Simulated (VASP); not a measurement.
# PtSe2: single point with HSE06

PtSe2:

```xyz
3
Lattice="3.7287 0.0000 0.0000 -1.8643 3.2291 0.0000 0.0000 0.0000 5.2244" Properties=species:S:1:pos:R:3 pbc="T T T"
Pt    0.0000    0.0000    0.0000
Se    0.0000    2.1527    1.2979
Se    1.8643    1.0764    3.9264
```

This cell differs from its parent crystal: uniaxial z strain -1.0%.

```json
{
  "Program": "VASP 6.6.1",
  "Task": "single point",
  "Functional": "HSE06",
  "Potentials or basis": "VASP PAW PBE potentials, release 64 (Pt, Se)",
  "Cutoff": "520 eV",
  "k mesh": "6 × 6 × 4",
  "Occupations": "fermi-dirac, width 0.02 eV",
  "Spin": "no spin polarisation"
}
```

```
Pressure               : -0.5 GPa
Largest force          : 0.319 eV/Å
Band gap on the k mesh : 0.08 eV (least direct gap 1.36 eV)
```

Forces on the atoms (eV/Å):
```
Pt   0.000  0.000  0.000
Se   0.000  0.000 -0.319
Se   0.000  0.000  0.319
```

Stress tensor (GPa, compression positive):
```
-0.70  0.00  0.00
 0.00 -0.70  0.00
 0.00  0.00 -0.08
```

Levels at points of the mesh, in eV from the valence-band top:
```
           k point  band 7  band 8  band 9  band 10  band 11  band 12  band 13  band 14  band 15  band 16
(0.00, 0.00, 0.00)   -5.20   -3.68   -1.49    -1.49     0.00     1.57     1.57     4.06     4.59     7.85
(0.50, 0.00, 0.00)   -4.73   -4.57   -4.32    -4.04    -3.83     0.80     2.43     5.08     6.13     7.43
(0.00, 0.00, 0.50)   -5.23   -3.48   -2.53    -1.87    -1.87     2.37     2.37     5.12     6.74     7.33
(0.50, 0.00, 0.50)   -4.74   -4.63   -4.31    -3.40    -2.00     1.12     1.72     4.79     5.16     7.38
```

It took 24 min on 4 MPI ranks on Oxide Virtual Turin-like Processor (shared host), peak memory 0.28 GiB a rank.

Caveat: the cell differs from its parent crystal (uniaxial z strain -1.0%); the PAW data sets were made with another functional, which shifts forces and pressure a little; spin-orbit coupling is left out, which moves the levels of the heavy elements. A k mesh can miss the band edges.
